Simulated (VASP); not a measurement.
# SrTiO3 (P1) in VASP: single point with PBEsol

Aim: the single point of SrTiO3 with PBEsol.

Everything below comes from runs of VASP 6.6.1. Logs are shortened: lines on timing, memory, paths and dates and some standing lists are left out, and cuts for length are marked.

### Step 1. The cell of the first run

The typed cell holds 35 atoms: a = 6.740 Å, b = 8.701 Å, c = 8.701 Å, α = 113.58°, β = 104.96°, γ = 104.96°.

### Step 2. Single point, PBEsol

File INCAR:

```
SYSTEM = SrTiO3
ALGO = Normal
EDIFF = 1E-6
ENCUT = 520
GGA = PS
ISIF = 2
ISMEAR = 0
KPAR = 4
LASPH = .TRUE.
LCHARG = .TRUE.
LREAL = Auto
LVHAR = .TRUE.
LWAVE = .FALSE.
NBANDS = 163
NELM = 100
PREC = Accurate
SIGMA = 0.02
```

File KPOINTS:

```
k-points
0
G
  3 3 3
  0 0 0
```

File POSCAR:

```
SrTiO3
1.0
   -3.8911418682      3.8911418682     -3.8911418682
    7.7822837364      3.8911418682      0.0000000000
    0.0000000000     -7.7822837364     -3.8911418682
Sr Ti O
7 7 21
Direct
    0.8601892671      0.4267225885      0.1460268151
    0.1459404089      0.5695496815      0.8602999434
    0.5744935214      0.2838327497      0.4317246424
    0.4315559098      0.7124195502      0.5745770222
    0.7173455235      0.8552721501      0.2888635598
    0.0030614128     -0.0018174942      0.0031948809
    0.2887450809      0.1409960482      0.7174440353
    0.0752202088      0.2833638543      0.4327307432
    0.3609681072      0.4262159068      0.1470234568
    0.7895271385      0.1405089192      0.7184457779
    0.6466587524      0.5690557716      0.8612822187
    0.9323472435      0.7119454989      0.5756245037
    0.2180866368      0.8547671785      0.2898690367
    0.5037877732     -0.0023728375      0.0041605364
    0.2127928718      0.3580515605      0.2834224765
    0.4984718481      0.5007348706     -0.0024057963
    0.9270510764      0.2150687763      0.5690601632
    0.7840921904      0.6437253250      0.7119144305
    0.0699226409      0.7864611832      0.4261798519
    0.3556279470      0.9294426927      0.1405279837
    0.6412790846      0.0722003824      0.8547402822
    0.3563666486      0.4297857664      0.6406524890
    0.6421146541      0.5726521335      0.3548953931
    0.0706351996      0.2869236955      0.9263704750
    0.9278289430      0.7154673141      0.0691798991
    0.2135246833      0.8583110905      0.7834920577
    0.4992429784      0.0011896722      0.4977652404
    0.7849783947      0.1441414694      0.2120509048
    0.1416684485      0.0719769527      0.3543601014
    0.4273522767      0.2148261185      0.0686659817
    0.8560851813      0.9291654188      0.6400975615
    0.7131580683      0.3577045869      0.7828937465
   -0.0012064121      0.5005482068      0.4973138409
    0.2846141860      0.6434408283      0.2114730789
    0.5702921157      0.7862847071      0.9259171311
```

Potentials or basis: VASP PAW PBE potentials, release 64 (Sr_sv, Ti_sv, O).

Run with:

```
$ cat potpaw_PBE.64/Sr_sv/POTCAR potpaw_PBE.64/Ti_sv/POTCAR potpaw_PBE.64/O/POTCAR > POTCAR
$ mpirun -np 4 vasp_std > vasp.out
```

OUTCAR:

```text
SYSTEM = SrTiO3
   EDIFF = 1E-6
   ENCUT = 520
   GGA = PS
   ISIF = 2
   ISMEAR = 0
   LASPH = .TRUE.
   LREAL = Auto
   NELM = 100
   PREC = Accurate

 ion  position               nearest neighbor table
   1  0.860  0.427  0.146-  28 2.70  15 2.70  33 2.70  19 2.75  23 2.75  24 2.75  34 2.75  30 2.75
                            21 2.75  16 2.81  25 2.81  32 2.81  11 3.36   9 3.37  13 3.37  10 3.37
   2  0.146  0.570  0.860-  34 2.70  16 2.70  24 2.70  35 2.75  25 2.75  22 2.75  32 2.75  20 2.75
                            17 2.75  26 2.81  33 2.81  18 2.81  12 3.36   8 3.37  14 3.37  11 3.37
   3  0.574  0.284  0.432-  32 2.70  17 2.70  27 2.70  33 2.75  20 2.75  18 2.75  28 2.75  22 2.75
                            29 2.75  23 2.81  15 2.81  30 2.81   9 3.36  14 3.37  12 3.37   8 3.37
   4  0.432  0.712  0.575-  18 2.70  22 2.70  35 2.70  21 2.75  26 2.75  15 2.75  33 2.75  23 2.75
                            31 2.75  19 2.81  27 2.81  34 2.81  13 3.36  12 3.37   9 3.37  10 3.37
   5  0.717  0.855  0.289-  31 2.70  23 2.70  19 2.70  17 2.75  29 2.75  34 2.75  27 2.75  25 2.75
                            16 2.75  35 2.81  20 2.81  28 2.81  14 3.36  11 3.37  13 3.37   8 3.37
   6  0.003  0.998  0.003-  29 2.70  20 2.70  25 2.70  30 2.75  28 2.75  15 2.75  35 2.75  18 2.75
                            26 2.75  24 2.81  21 2.81  31 2.81  10 3.36   9 3.37  14 3.37  12 3.37
   7  0.289  0.141  0.717-  30 2.70  21 2.70  26 2.70  16 2.75  31 2.75  24 2.75  32 2.75  27 2.75
                            19 2.75  17 2.81  22 2.81  29 2.81   8 3.36  10 3.37  11 3.37  13 3.37
   8  0.075  0.283  0.433-  22 1.90  17 1.90  29 1.90  33 1.99  15 1.99  28 1.99   7 3.36   2 3.37
                             5 3.37   3 3.37   6 3.37   3 3.37   4 3.37   1 3.38
   9  0.361  0.426  0.147-  23 1.90  15 1.90  30 1.90  34 1.99  16 1.99  24 1.99   3 3.36   1 3.37
[... 30 lines left out ...]
  34  0.285  0.643  0.211-  13 1.90   9 1.99   2 2.70   5 2.75   1 2.75   4 2.81
  35  0.570  0.786  0.926-  14 1.90  11 1.99   4 2.70   2 2.75   6 2.75   5 2.81

  LATTYP: Found a trigonal (rhomboedric) cell.
 ALAT       =     8.7008577274
 COS(alpha) =    -0.4000000000

  Lattice vectors:

 A1 = (  -7.7822837364,  -3.8911418682,   0.0000000000)
 A2 = (   0.0000000000,   7.7822837364,   3.8911418682)
 A3 = (   3.8911418682,   0.0000000000,  -7.7822837364)

Analysis of symmetry for initial positions (statically):
=====================================================================
 Subroutine PRICEL returns:
 Original cell was already a primitive cell.

 Routine SETGRP: Setting up the symmetry group for a
 trigonal (rhombohedral) supercell.

 Subroutine GETGRP returns: Found  1 space group operations
 (whereof  1 operations were pure point group operations)
 out of a pool of 12 trial point group operations.

The static configuration has the point symmetry C_1 .

Analysis of symmetry for dynamics (positions and initial velocities):
=====================================================================
 Subroutine PRICEL returns:
 Original cell was already a primitive cell.

 Routine SETGRP: Setting up the symmetry group for a
 trigonal (rhombohedral) supercell.

 Subroutine GETGRP returns: Found  1 space group operations
 (whereof  1 operations were pure point group operations)
 out of a pool of 12 trial point group operations.

The dynamic configuration has the point symmetry C_1 .

 Subroutine INISYM returns: Found  1 space group operations
 (whereof  1 operations are pure point group operations),
 and found     1 'primitive' translations

----------------------------------------------------------------------------------------

                                     Primitive cell

  volume of cell :     412.4100

  direct lattice vectors                    reciprocal lattice vectors
    -3.891141868  3.891141868 -3.891141868    -0.036713424  0.073426849 -0.146853698
     7.782283736  3.891141868  0.000000000     0.110140273  0.036713424 -0.073426849
     0.000000000 -7.782283736 -3.891141868     0.036713424 -0.073426849 -0.110140273

  length of vectors
     6.739655415  8.700857727  8.700857727     0.168242046  0.137369056  0.137369056

  position of ions in fractional coordinates (direct lattice)
     0.860189267  0.426722588  0.146026815
     0.145940409  0.569549681  0.860299943
     0.574493521  0.283832750  0.431724642
     0.431555910  0.712419550  0.574577022
     0.717345524  0.855272150  0.288863560
     0.003061413  0.998182506  0.003194881
[... 27 lines left out ...]
     0.284614186  0.643440828  0.211473079
     0.570292116  0.786284707  0.925917131

[... 51 lines left out ...]
     0.012237808 -0.024475616 -0.036713424     0.000000000  0.000000000  0.333333333

  Length of vectors
     0.056080682  0.045789685  0.045789685

  Shift w.r.t. Gamma in fractional coordinates (k-lattice)
     0.000000000  0.000000000  0.000000000

 Subroutine IBZKPT returns following result:
 ===========================================

 Found     14 irreducible k-points:

 Following reciprocal coordinates:
            Coordinates               Weight
  0.000000  0.000000  0.000000      1.000000
  0.333333  0.000000  0.000000      2.000000
 -0.333333  0.000000  0.333333      2.000000
  0.333333 -0.333333  0.000000      2.000000
 -0.000000  0.333333  0.000000      2.000000
  0.000000 -0.333333  0.333333      2.000000
 -0.000000  0.000000 -0.333333      2.000000
  0.333333  0.333333  0.000000      2.000000
 -0.333333 -0.333333 -0.333333      2.000000
 -0.333333  0.000000 -0.333333      2.000000
  0.000000  0.333333  0.333333      2.000000
 -0.333333  0.333333  0.333333      2.000000
  0.333333 -0.333333  0.333333      2.000000
 -0.333333 -0.333333  0.333333      2.000000
   k-points           NKPTS =     14   k-points in BZ     NKDIM =     14   number of bands    NBANDS=    163
   number of dos      NEDOS =    301   number of ions     NIONS =     35
   total plane-waves  NPLWV = 245000
   dimension x,y,z NGX =    50 NGY =   70 NGZ =   70
   dimension x,y,z NGXF=   100 NGYF=  140 NGZF=  140
   ions per type =               7   7  21
   NGX,Y,Z   is equivalent  to a cutoff of  12.33, 13.37, 13.37 a.u.
   NGXF,Y,Z  is equivalent  to a cutoff of  24.67, 26.75, 26.75 a.u.
 SYSTEM =  SrTiO3
   PREC   = accura    normal or accurate (medium, high low for compatibility)
   ISTART =      0    job   : 0-new  1-cont  2-samecut
   ICHARG =      2    charge: 1-file 2-atom 10-const
   ISPIN  =      1    spin polarized calculation?
   LNONCOLLINEAR =      F non collinear calculations
   LSORBIT =      F    spin-orbit coupling
   LASPH  =      T    aspherical Exc in radial PAW
   ENCUT  =  520.0 eV  38.22 Ry    6.18 a.u.  12.53 16.18 16.18*2*pi/ulx,y,z
   NELM   =    100;   NELMIN=  2; NELMDL= -5     # of ELM steps
   EDIFF  = 0.1E-05   stopping-criterion for ELM
   LREAL  =      T    real-space projection
   EDIFFG = 0.1E-04   stopping-criterion for IOM
   NSW    =      0    number of steps for IOM
   IBRION =     -1    ionic relax: 0-MD 1-quasi-New 2-CG
   NFREE  =      0    steps in history (QN), initial steepest desc. (CG)
   ISIF   =      2    stress and relaxation
   ISYM   =      2    0-nonsym 1-usesym 2-fastsym
   POTIM  = 0.5000    time-step for ionic-motion
   TEBEG  =    0.0;   TEEND  =   0.0 temperature during run
   PSTRESS=    0.0 pullay stress
   NELECT =     280.0000    total number of electrons
   NUPDOWN=      -1.0000    fix difference up-down
   EMIN   =  10.00;   EMAX   =-10.00  energy-range for DOS
   EFERMI =   0.00;   METHOD = LEGACY
   ISMEAR =     0;   SIGMA  =   0.02  broadening in eV -4-tet -1-fermi 0-gaus
   EFERMI_NEDOS =   21; number of points for ismear=-14 and -15
   IALGO  =     38    algorithm
   IMIX   =      4    mixing-type and parameters
     AMIX     =   0.40;   BMIX     =  1.00
     AMIX_MAG =   1.60;   BMIX_MAG =  1.00
  volume/ion in A,a.u.               =      11.78        79.52
  Fermi-wavevector in a.u.,A,eV,Ry     =   1.438857  2.719046 28.168287  2.070311
  Thomas-Fermi vector in A             =   2.557778
   LORBIT       =      0    0 simple, 1 ext, 2 COOP (PROOUT), +10 PAW based schemes
   GGA     = PS    functional components
   LHFCALC =     F    Hartree Fock is set to
   AEXX    =    0.0000 exact exchange contribution
   IVDW    =     0    specifies the selected vdW correction
   LEPSILON=     F    determine dielectric tensor
   LRPA    =     F    only Hartree local field effects (RPA)
 non-spin polarized calculation
 Gauss-broadening in eV      SIGMA  =   0.02
  energy-cutoff  :      520.00
  volume of cell :      412.41
 maximum number of plane-waves:     11127
 NGX is ok and might be reduce to    50

 number of electron     280.0000014 magnetization

 Free energy of the ion-electron system (eV)
  ---------------------------------------------------
  ext. energy  EPLUGINS =         0.00000000
  ---------------------------------------------------
  free energy    TOTEN  =      -294.12423516 eV

  energy without entropy =     -294.12423516  energy(sigma->0) =     -294.12423516

 E-fermi :   4.3211     XC(G=0): -11.5945

 val. band max:        4.0408357305   @ k =   0.3333  -0.3333   0.3333
 cond. band min:       6.0331456469   @ k =   0.0000   0.0000   0.0000
 fundamental gap:      1.9923099164
 Fermi energy:         4.3210725021

 k-point     1 :       0.0000    0.0000    0.0000
  band No.  band energies     occupation
      1     -52.0079      2.00000
      2     -52.0052      2.00000
      3     -52.0051      2.00000
      4     -52.0050      2.00000
      5     -52.0050      2.00000
      6     -52.0048      2.00000
[... 2159 lines left out ...]
    151       7.6279      0.00000
    152       7.7499      0.00000
 [bands above 152 left out]

------------------------ aborting loop because EDIFF is reached ----------------------------------------

  FORCE on cell =-STRESS in cart. coord.  units (eV):
  Direction    XX          YY          ZZ          XY          YZ          ZX
  --------------------------------------------------------------------------------------
  -------------------------------------------------------------------------------------
  Total        2.6590038      2.6692368      2.6930072      0.1640601      0.1758263      0.1563962
  in kB       10.3299997     10.3697539     10.4621000      0.6373594      0.6830698      0.6075858
  external PRESSURE =      10.3872845 kB  Pullay stress =       0.0000000 kB

 VOLUME and BASIS-vectors are now :
 -----------------------------------------------------------------------------
  energy-cutoff  :      520.00
  volume of cell :      412.41
      direct lattice vectors                 reciprocal lattice vectors
    -3.891141868  3.891141868 -3.891141868    -0.036713424  0.073426849 -0.146853698
     7.782283736  3.891141868  0.000000000     0.110140273  0.036713424 -0.073426849
     0.000000000 -7.782283736 -3.891141868     0.036713424 -0.073426849 -0.110140273

 POSITION                                       TOTAL-FORCE (eV/Angst)
 -----------------------------------------------------------------------------------
     -0.02624      3.87113     -3.91533         0.003352      0.004422      0.004317
      3.86452     -3.91102     -3.91542         0.004416      0.004469      0.004400
     -0.02657     -0.01993     -3.91534         0.004336      0.004529      0.005618
      3.86501     -0.02015     -3.91501         0.003736      0.005205      0.003867
      3.86468      3.87126     -3.91530         0.004083      0.004244      0.004460
      7.75623      3.87112     -0.02434         0.002523      0.004213      0.004432
[... 27 lines left out ...]
      3.89996      1.96545     -1.93035        -0.020188     -0.002018     -0.002055
      3.90000     -1.92712     -5.82196        -0.021211      0.000259      0.000275
 -----------------------------------------------------------------------------------
    total drift:                               -0.019878     -0.052838     -0.042886

  FREE ENERGIE OF THE ION-ELECTRON SYSTEM (eV)
  ---------------------------------------------------
  free  energy   TOTEN  =      -294.1242351591 eV

  energy  without entropy=     -294.1242351591  energy(sigma->0) =     -294.12423516
```

Run time: 28 min. Hardware: 4 MPI ranks of Oxide Virtual Turin-like, shared host; peak memory 0.93 GiB.

Results:

- Free energy: -294.1242 eV
- Pressure: 1.0 GPa
- Largest force: 0.038 eV/Å
- Band gap on the k mesh: 1.99 eV

Forces in eV/Å, atoms in the order of the input:
```
Sr   0.003  0.004  0.004
Sr   0.004  0.004  0.004
Sr   0.004  0.005  0.006
Sr   0.004  0.005  0.004
Sr   0.004  0.004  0.004
Sr   0.003  0.004  0.004
Sr   0.004  0.005  0.004
Ti   0.018  0.019  0.011
Ti   0.017  0.022  0.016
Ti   0.019  0.021  0.025
Ti   0.029  0.014  0.020
Ti   0.018  0.025  0.012
Ti   0.011  0.027  0.019
Ti   0.020  0.013  0.022
O    0.000 -0.023 -0.001
O   -0.001 -0.019  0.000
O   -0.001 -0.021 -0.002
O   -0.002 -0.019 -0.004
O   -0.002 -0.021 -0.001
O   -0.002 -0.022  0.001
O   -0.001 -0.021 -0.001
O   -0.002 -0.002 -0.019
O    0.000 -0.003 -0.022
O   -0.003 -0.002 -0.020
O   -0.002 -0.001 -0.020
O    0.001 -0.003 -0.020
O   -0.001  0.000 -0.021
O   -0.002 -0.003 -0.021
O   -0.020 -0.002 -0.001
O   -0.022  0.000 -0.002
O   -0.019 -0.004  0.000
O   -0.020 -0.005 -0.001
O   -0.018  0.000  0.000
O   -0.020 -0.002 -0.002
O   -0.021  0.000  0.000
```

Stress tensor (GPa, compression positive):
```
1.03 0.06 0.06
0.06 1.04 0.07
0.06 0.07 1.05
```

Levels at points of the mesh, in eV from the valence-band top:
```csv
k point,band 137,band 138,band 139,band 140,band 141,band 142,band 143,band 144
"(0.00, 0.00, 0.00)",-0.45,-0.38,-0.34,-0.34,1.99,1.99,2.04,3.43
```

Caveat: the PAW data sets were made with another functional, which shifts forces and pressure a little.
